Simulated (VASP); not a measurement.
# TiC3 (P6_3/mmc) in VASP: further runs

The runs below take TiC3 through single point, relaxation of cell and atoms, with PBE.

All numbers are computed with VASP 6.6.1; they aren't measurements. Logs are shortened: lines on timing, memory, paths and dates and some standing lists are left out, and cuts for length are marked.

**1. The cell of the first run**

Symmetry: P6_3/mmc, No. 194, hexagonal system. Conventional cell: a = 4.239 Å, b = 4.239 Å, c = 5.160 Å, α = 90.00°, β = 90.00°, γ = 120.00°. Within 2.9 Å of Ti (site symmetry -6m2) lie 6 C at 2.16 Å. Within 1.9 Å of C (site symmetry mm2) lie 2 C at 1.44 Å.

**2. Single point, PBE**

INCAR reads:

```
SYSTEM = TiC3
ALGO = Normal
EDIFF = 1E-7
ENCUT = 520
GGA = PE
ISIF = 2
ISMEAR = 0
LASPH = .TRUE.
LCHARG = .FALSE.
LREAL = .FALSE.
LWAVE = .FALSE.
NBANDS = 34
NELM = 80
PREC = Accurate
SIGMA = 0.1
```

KPOINTS reads:

```
k-points
0
G
  6 6 4
  0 0 0
```

POSCAR reads:

```
TiC3
1.0
    4.2388537077      0.0000000000      0.0000000000
   -2.1194268538      3.6709549938      0.0000000000
    0.0000000000      0.0000000000      5.1604699805
Ti C
2 6
Direct
    0.3333333333      0.6666666667      0.2500000000
    0.6666666667      0.3333333333      0.7500000000
    0.8867545492      0.7735090984      0.2500000000
    0.1132454508      0.8867545492      0.7500000000
    0.2264909016      0.1132454508      0.2500000000
    0.1132454508      0.2264909016      0.7500000000
    0.8867545492      0.1132454508      0.2500000000
    0.7735090984      0.8867545492      0.7500000000
```

Potentials or basis: VASP PAW PBE potentials, release 64 (Ti_sv, C).

Command:

```sh
> cat potpaw_PBE.64/Ti_sv/POTCAR potpaw_PBE.64/C/POTCAR > POTCAR
> mpirun -np 1 vasp_std > vasp.out
```

OUTCAR:

```text
SYSTEM = TiC3
   EDIFF = 1E-7
   ENCUT = 520
   GGA = PE
   ISIF = 2
   ISMEAR = 0
   LASPH = .TRUE.
   LREAL = .FALSE.
   NELM = 80
   PREC = Accurate

 ion  position               nearest neighbor table
   1  0.333  0.667  0.250-   5 2.16   3 2.16   7 2.16   7 2.16   5 2.16   3 2.16
   2  0.667  0.333  0.750-   8 2.16   6 2.16   4 2.16   4 2.16   8 2.16   6 2.16
   3  0.887  0.774  0.250-   7 1.44   5 1.44   1 2.16   1 2.16
   4  0.113  0.887  0.750-   6 1.44   8 1.44   2 2.16   2 2.16
   5  0.226  0.113  0.250-   7 1.44   3 1.44   1 2.16   1 2.16
   6  0.113  0.226  0.750-   4 1.44   8 1.44   2 2.16   2 2.16
   7  0.887  0.113  0.250-   3 1.44   5 1.44   1 2.16   1 2.16
   8  0.774  0.887  0.750-   4 1.44   6 1.44   2 2.16   2 2.16

  LATTYP: Found a hexagonal cell.
 ALAT       =     4.2388537077
 C/A-ratio  =     1.2174211087

  Lattice vectors:

 A1 = (   4.2388537077,   0.0000000000,   0.0000000000)
 A2 = (  -2.1194268538,   3.6709549938,   0.0000000000)
 A3 = (   0.0000000000,   0.0000000000,   5.1604699805)

Analysis of symmetry for initial positions (statically):
=====================================================================
 Subroutine PRICEL returns:
 Original cell was already a primitive cell.

 Routine SETGRP: Setting up the symmetry group for a
 hexagonal supercell.

 Subroutine GETGRP returns: Found 24 space group operations
 (whereof 12 operations were pure point group operations)
 out of a pool of 24 trial point group operations.

The static configuration has the point symmetry D_3d.
 The point group associated with its full space group is D_6h.

Analysis of symmetry for dynamics (positions and initial velocities):
=====================================================================
 Subroutine PRICEL returns:
 Original cell was already a primitive cell.

 Routine SETGRP: Setting up the symmetry group for a
 hexagonal supercell.

 Subroutine GETGRP returns: Found 24 space group operations
 (whereof 12 operations were pure point group operations)
 out of a pool of 24 trial point group operations.

The dynamic configuration has the point symmetry D_3d.
 The point group associated with its full space group is D_6h.

 Subroutine INISYM returns: Found 24 space group operations
 (whereof 12 operations are pure point group operations),
 and found     1 'primitive' translations

----------------------------------------------------------------------------------------

                                     Primitive cell

  volume of cell :      80.3002

[... 104 lines left out ...]
   POTIM  = 0.5000    time-step for ionic-motion
   TEBEG  =    0.0;   TEEND  =   0.0 temperature during run
   PSTRESS=    0.0 pullay stress
   NELECT =      48.0000    total number of electrons
   NUPDOWN=      -1.0000    fix difference up-down
   EMIN   =  10.00;   EMAX   =-10.00  energy-range for DOS
   EFERMI =   0.00;   METHOD = LEGACY
   ISMEAR =     0;   SIGMA  =   0.10  broadening in eV -4-tet -1-fermi 0-gaus
   EFERMI_NEDOS =   21; number of points for ismear=-14 and -15
   IALGO  =     38    algorithm
   IMIX   =      4    mixing-type and parameters
     AMIX     =   0.40;   BMIX     =  1.00
     AMIX_MAG =   1.60;   BMIX_MAG =  1.00
  volume/ion in A,a.u.               =      10.04        67.74
  Fermi-wavevector in a.u.,A,eV,Ry     =   1.379059  2.606045 25.875628  1.901805
  Thomas-Fermi vector in A             =   2.504064
   LORBIT       =      0    0 simple, 1 ext, 2 COOP (PROOUT), +10 PAW based schemes
   GGA     = PE    functional components
   LHFCALC =     F    Hartree Fock is set to
   AEXX    =    0.0000 exact exchange contribution
   IVDW    =     0    specifies the selected vdW correction
   LEPSILON=     F    determine dielectric tensor
   LRPA    =     F    only Hartree local field effects (RPA)
 non-spin polarized calculation
 Gauss-broadening in eV      SIGMA  =   0.10
  energy-cutoff  :      520.00
  volume of cell :       80.30
 maximum number of plane-waves:      2180
 NGX is ok and might be reduce to    32

 number of electron      47.9999996 magnetization

 Free energy of the ion-electron system (eV)
  ---------------------------------------------------
  ext. energy  EPLUGINS =         0.00000000
  ---------------------------------------------------
  free energy    TOTEN  =       -63.48931376 eV

  energy without entropy =      -63.48542968  energy(sigma->0) =      -63.48737172

 E-fermi :   7.0329     XC(G=0): -11.5463

 val. band max:        6.9191768793   @ k =   0.0000   0.0000   0.2500
 cond. band min:       7.0735583974   @ k =   0.5000  -0.0000   0.2500
 fundamental gap:      0.1543815182
 Fermi energy:         7.0329000519

 k-point     1 :       0.0000    0.0000    0.0000
  band No.  band energies     occupation
      1     -50.5891      2.00000
      2     -50.5802      2.00000
      3     -27.0181      2.00000
      4     -26.9548      2.00000
      5     -26.7991      2.00000
      6     -26.7991      2.00000
[... 766 lines left out ...]
     33      11.3665      0.00000
     34      11.3690      0.00000

------------------------ aborting loop because EDIFF is reached ----------------------------------------

  FORCE on cell =-STRESS in cart. coord.  units (eV):
  Direction    XX          YY          ZZ          XY          YZ          ZX
  --------------------------------------------------------------------------------------
  -------------------------------------------------------------------------------------
  Total        0.5851207      0.5851207     -0.0246553      0.0000000      0.0000000      0.0000000
  in kB       11.6745272     11.6745272     -0.4919319      0.0000000      0.0000000      0.0000000
  external PRESSURE =       7.6190409 kB  Pullay stress =       0.0000000 kB

 VOLUME and BASIS-vectors are now :
 -----------------------------------------------------------------------------
  energy-cutoff  :      520.00
  volume of cell :       80.30
      direct lattice vectors                 reciprocal lattice vectors
     4.238853708  0.000000000  0.000000000     0.235912836  0.136204339  0.000000000
    -2.119426854  3.670954994  0.000000000     0.000000000  0.272408679  0.000000000
     0.000000000  0.000000000  5.160469981     0.000000000  0.000000000  0.193780800

 POSITION                                       TOTAL-FORCE (eV/Angst)
 -----------------------------------------------------------------------------------
     -0.00000      2.44730      1.29012        -0.000000     -0.000000      0.000000
      2.11943      1.22365      3.87035        -0.000000     -0.000000      0.000000
      2.11943      2.83952      1.29012        -0.000000     -0.152302     -0.000000
     -1.39938      3.25524      3.87035         0.131897     -0.076151      0.000000
      0.72005      0.41572      1.29012         0.131897      0.076151     -0.000000
      0.00000      0.83144      3.87035         0.000000      0.152302      0.000000
      3.51881      0.41572      1.29012        -0.131897      0.076151     -0.000000
      1.39938      3.25524      3.87035        -0.131897     -0.076151      0.000000
 -----------------------------------------------------------------------------------
    total drift:                               -0.000000      0.000000      0.000000

  FREE ENERGIE OF THE ION-ELECTRON SYSTEM (eV)
  ---------------------------------------------------
  free  energy   TOTEN  =       -63.4893137578 eV

  energy  without entropy=      -63.4854296763  energy(sigma->0) =      -63.48737172
```

Run time: 90 s. Hardware: 1 thread of Intel Xeon Platinum 8259CL at 2.50GHz (Skylake/Cascade Lake), shared host; peak memory 0.2 GiB.

What came out:

```yaml
Free_energy: -63.4893 eV
Pressure: 0.8 GPa
Largest_force: 0.152 eV/Å
Band_gap_on_the_k_mesh: zero (bands 24 and 25 overlap by 1.13 eV)
```

Forces in eV/Å, atoms in the order of the input:
```
Ti   0.000  0.000  0.000
Ti   0.000  0.000  0.000
C    0.000 -0.152  0.000
C    0.132 -0.076  0.000
C    0.132  0.076  0.000
C    0.000  0.152  0.000
C   -0.132  0.076  0.000
C   -0.132 -0.076  0.000
```

Stress tensor (GPa, compression positive):
```
 1.17  0.00  0.00
 0.00  1.17  0.00
 0.00  0.00 -0.05
```

Levels at points of the mesh, in eV from the Fermi level:
| k point | band 20 | band 21 | band 22 | band 23 | band 24 | band 25 | band 26 | band 27 | band 28 | band 29 |
| --- | --- | --- | --- | --- | --- | --- | --- | --- | --- | --- |
| (0.00, 0.00, 0.00) | -2.09 | -1.99 | -1.99 | -0.68 | -0.68 | -0.13 | -0.13 | 0.47 | 2.42 | 2.67 |
| (0.50, 0.00, 0.00) | -2.54 | -2.41 | -2.32 | -2.14 | -1.76 | 0.83 | 1.18 | 1.39 | 1.59 | 1.96 |
| (0.00, 0.00, 0.50) | -2.89 | -2.89 | -2.89 | 0.69 | 0.69 | 0.69 | 0.69 | 1.06 | 1.06 | 2.62 |
| (0.50, 0.00, 0.50) | -2.76 | -2.60 | -2.60 | -0.97 | -0.97 | 0.12 | 0.12 | 1.80 | 1.80 | 2.03 |

**3. Relaxation of cell and atoms, PBE**

This run uses another cell than the first one, of 9.44 Å³/atom.

INCAR reads:

```
PREC = Accurate ; ENCUT = 600
EDIFF = 1E-6 ; ISMEAR = 0
SIGMA = 0.1 ; LREAL = F
LASPH = T ; NELM = 80
ALGO = Normal ; ISIF = 3
LWAVE = F ; LCHARG = F
GGA = PE ; IBRION = 2
NSW = 90 ; EDIFFG = -0.04
```

KPOINTS reads:

```
regular mesh
0
Gamma
  6 6 4
```

POSCAR reads:

```
TiC3
1.0
    4.7721972099      0.0000000000      0.0000000000
   -2.3860986049      4.1328440156      0.0000000000
    0.0000000000      0.0000000000      3.8304245743
Ti C
2 6
Direct
    0.3333333333      0.6666666667      0.2500000000
    0.6666666667      0.3333333333      0.7500000000
    0.8330000000      0.6660000000      0.2500000000
    0.1670000000      0.8330000000      0.7500000000
    0.3340000000      0.1670000000      0.2500000000
    0.1670000000      0.3340000000      0.7500000000
    0.8330000000      0.1670000000      0.2500000000
    0.6660000000      0.8330000000      0.7500000000
```

Potentials or basis: VASP PAW PBE potentials, release 64 (Ti_sv, C).

Command:

```sh
> cat potpaw_PBE.64/Ti_sv/POTCAR potpaw_PBE.64/C/POTCAR > POTCAR
> mpirun -np 1 vasp_std > vasp.out
```

Run time: 20 min. Hardware: 1 thread of Intel Xeon Platinum 8259CL at 2.50GHz (Skylake/Cascade Lake), shared host; peak memory 0.26 GiB.

Results (log left out):

```
Free energy                           : -63.4484 eV
Relaxed volume                        : 9.92 Å³/atom
Relaxed cell                          : a = 4.239 Å, b = 4.239 Å, c = 5.099 Å, α = 90.00°, β = 90.00°, γ = 120.00°
Space group after relaxing (to 0.1 Å) : P6_3/mmc (No. 194)
Energy gained by relaxing             : 1148.7 meV/atom
Ionic steps                           : 26
Pressure after relaxing               : 0.1 GPa
Band gap on the k mesh                : zero (bands 24 and 25 overlap by 1.20 eV)
```

Stress tensor (GPa, compression positive):
```
0.15 0.00 0.00
0.00 0.15 0.00
0.00 0.00 0.05
```

Step by step:
```tsv
step	energy change (eV)	largest force (eV/Å)	pressure (GPa)	volume (Å³)
1	0.0000	0.5822	-21.66	75.55
2	-1.4743	1.7107	13.81	62.25
3	-1.4971	1.6118	8.85	63.39
4	-2.7384	2.9534	11.09	62.63
5	-5.4011	3.0706	85.94	59.16
6	-4.3804	3.8910	19.77	61.62
7	-5.8361	3.3939	38.74	60.48
8	-6.1270	1.5971	57.06	59.84
9	-6.3846	0.6212	60.67	60.40
10	-6.4658	1.7768	67.13	61.16
11	-6.4889	0.7985	64.60	60.89
12	-6.8862	0.8544	58.05	62.00
13	-7.8455	1.0260	40.87	65.41
14	-8.8725	1.3678	15.78	72.59
15	-8.4165	2.0328	-9.76	88.50
16	-9.0009	1.7945	3.01	78.62
17	-9.0097	1.7632	4.75	77.68
18	-9.0997	0.7015	1.33	77.96
19	-9.1211	0.0731	-1.22	78.19
20	-9.1415	0.0701	-0.60	78.12
21	-9.1751	0.0600	1.46	77.90
22	-9.1771	0.0575	2.14	77.82
23	-9.1820	0.0780	1.54	78.19
24	-9.1884	0.1386	-0.27	79.29
25	-9.1887	0.1159	0.47	79.38
26	-9.1892	0.0007	0.12	79.34
```

Final structure:
```xyz
8
Lattice="4.2386 0.0000 0.0000 -2.1193 3.6708 0.0000 0.0000 0.0000 5.0994" Properties=species:S:1:pos:R:3 pbc="T T T"
Ti    0.0000    2.4472    1.2749
Ti    2.1193    1.2236    3.8246
C     2.1193    2.8379    1.2749
C    -1.3980    3.2543    3.8246
C     0.7213    0.4164    1.2749
C     0.0000    0.8329    3.8246
C     3.5173    0.4164    1.2749
C     1.3980    3.2543    3.8246
```

Levels at points of the mesh, in eV from the Fermi level:
| k point | band 22 | band 23 | band 24 | band 25 | band 26 | band 27 |
| --- | --- | --- | --- | --- | --- | --- |
| (0.00, 0.00, 0.00) | -1.89 | -0.76 | -0.76 | -0.17 | -0.17 | 0.50 |
| (0.50, 0.00, 0.00) | -2.34 | -2.22 | -1.65 | 0.83 | 1.21 | 1.44 |
| (0.00, 0.00, 0.50) | -2.94 | 0.71 | 0.71 | 0.71 | 0.71 | 1.09 |
| (0.50, 0.00, 0.50) | -2.65 | -0.98 | -0.98 | 0.15 | 0.15 | 1.80 |

Caveat: the k points lie up to 0.31 Å⁻¹ apart in the final cell, too coarse for converged energies and pressures of a metal; a cell axis changed by over 15 % at a fixed basis, so the end point is rough.

**4. Single point, PBE**

This run uses another cell than the first one, of 10.09 Å³/atom.

INCAR reads:

```
SYSTEM = TiC3
PREC = Accurate
ENCUT = 520
EDIFF = 1E-6
ISMEAR = 0
SIGMA = 0.1
LREAL = .False.
LASPH = .True.
NELM = 80
ALGO = Normal
ISIF = 2
LWAVE = .False.
LCHARG = .False.
GGA = PE
NBANDS = 34
```

KPOINTS reads:

```
regular mesh
0
Gamma
  12 12 8
  0 0 0
```

POSCAR reads:

```
TiC3
1.0
    4.2364512330      0.0000000000      0.0000000000
   -2.1182256165      3.6688743897      0.0000000000
    0.0000000000      0.0000000000      5.1956426160
Ti C
2 6
Direct
    0.3333333333      0.6666666667      0.2500000000
    0.6666666667      0.3333333333      0.7500000000
    0.8867644930      0.7735289860      0.2500000000
    0.1132355070      0.8867644930      0.7500000000
    0.2264710140      0.1132355070      0.2500000000
    0.1132355070      0.2264710140      0.7500000000
    0.8867644930      0.1132355070      0.2500000000
    0.7735289860      0.8867644930      0.7500000000
```

Command:

```sh
> cat potpaw_PBE.64/Ti_sv/POTCAR potpaw_PBE.64/C/POTCAR > POTCAR
> mpirun -np 1 vasp_std > vasp.out
```

Wall time 6.7 min (1 thread of Intel Xeon Platinum 8259CL at 2.50GHz (Skylake/Cascade Lake), shared host); peak memory 0.32 GiB.

The run converged. Its results:

```
Free energy            : -63.4740 eV
Pressure               : 0.7 GPa
Largest force          : 0.153 eV/Å
Band gap on the k mesh : zero (bands 24 and 25 overlap by 1.17 eV)
```

Forces in eV/Å, atoms in the order of the input:
```
Ti   0.000  0.000  0.000
Ti   0.000  0.000  0.000
C    0.000 -0.153  0.000
C    0.133 -0.077  0.000
C    0.133  0.077  0.000
C    0.000  0.153  0.000
C   -0.133  0.077  0.000
C   -0.133 -0.077  0.000
```

Stress tensor (GPa, compression positive):
```
 1.08  0.00  0.00
 0.00  1.08  0.00
 0.00  0.00 -0.10
```

Levels at points of the mesh, in eV from the Fermi level:
| k point | band 22 | band 23 | band 24 | band 25 | band 26 | band 27 |
| --- | --- | --- | --- | --- | --- | --- |
| (0.00, 0.00, 0.00) | -2.00 | -0.62 | -0.62 | -0.09 | -0.09 | 0.47 |
| (0.50, 0.00, 0.00) | -2.32 | -2.09 | -1.80 | 0.85 | 1.18 | 1.38 |
| (0.00, 0.00, 0.50) | -2.87 | 0.69 | 0.69 | 0.69 | 0.69 | 1.07 |
| (0.50, 0.00, 0.50) | -2.59 | -0.96 | -0.96 | 0.11 | 0.11 | 1.81 |

**5. Overview**

```tsv
task	cell	k mesh	cutoff (eV)	gap on the mesh (eV)	pressure (GPa)	largest force (eV/Å)
single point	a = 4.239, b = 4.239, c = 5.160 Å, angles 90.0, 90.0, 120.0°, 8 atoms, atomic positions A	6 × 6 × 4	520	none	0.8	0.15
relaxation of cell and atoms	relaxed from a = 4.772, b = 4.772, c = 3.830 Å, angles 90.0, 90.0, 120.0°, 8 atoms, atomic positions B	6 × 6 × 4	600	none	0.1	-
single point	a = 4.236, b = 4.236, c = 5.196 Å, angles 90.0, 90.0, 120.0°, 8 atoms, atomic positions A	12 × 12 × 8	520	none	0.7	0.15
```

Alike in all rows: level PBE; potentials or basis VASP PAW PBE potentials, release 64 (Ti_sv, C); no spin polarisation; smearing gaussian 0.1 eV.

Caveats: some runs use coarse meshes; a cell axis changed by over 15 % at a fixed basis, so the end point is rough (at least some runs).

Absolute energies hang on the potentials; compare differences alone.

The gap in the log of VASP goes by the Fermi energy; the results here count the filled bands.